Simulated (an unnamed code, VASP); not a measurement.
**Al2Cu in VASP and in the unnamed code**

```
Al Cu
1.0
    -1.39185    1.39185    5.68252
     1.39185   -1.39185    5.68252
     1.39185    1.39185   -5.68252
Al Cu
2 1
Direct
  0.65450 0.65450 0.00000
  0.34550 0.34550 0.00000
  0.00000 0.00000 0.00000
```

Change from the starting cell: species swapped into the Hf2Hg type (I4/mmm, No. 139).

Alike in both runs: functional PBE; k mesh 18 × 18 × 18; occupations gaussian, width 0.1 eV; no spin polarisation.

The unnamed code relaxed the structure, and its values are those at the end. VASP's run is a single point on that final structure, the one shown.

|  | VASP | unnamed code |
| --- | --- | --- |
| version | VASP 6.6.1 | unnamed code |
| potentials or method | VASP PAW PBE potentials, release 64 (Al, Cu) | scalar-relativistic, plane waves, PAW |
| plane-wave cutoff (eV) | 520 | 420 |
| valence electrons in the cell | 17 | 25 |

|  | VASP | unnamed code | unnamed code less VASP |
| --- | --- | --- | --- |
| gap on the k mesh at the Fermi level (eV) | none | none | - |
| pressure (GPa) | 0.0 | 0.0 | -0.03 |
| rms of the force components (eV/Å) | 0.012 | 0.001 | -0.0107 |

A gap of «none» marks a metal or a gap that the smearing closes. VASP's potentials hold 17 valence electrons a cell and the unnamed code's 25, so a difference there can come from the potentials and not from the codes.

How long it took:

- unnamed code: 31 s of wall time on 1 thread of an AMD EPYC 9R45 (Zen 5), started by `dft run input.yaml --threads 1 --pin off --max-ram 2560MiB --backend cpu --events-out ev --progress --plain --runs-dir out`.

Each time is that of a single run on a host shared with other jobs, which can slow it. The unnamed code's time covers its whole relaxation, of 4 steps. The unnamed code was a development build. These times show the scale of the cost.
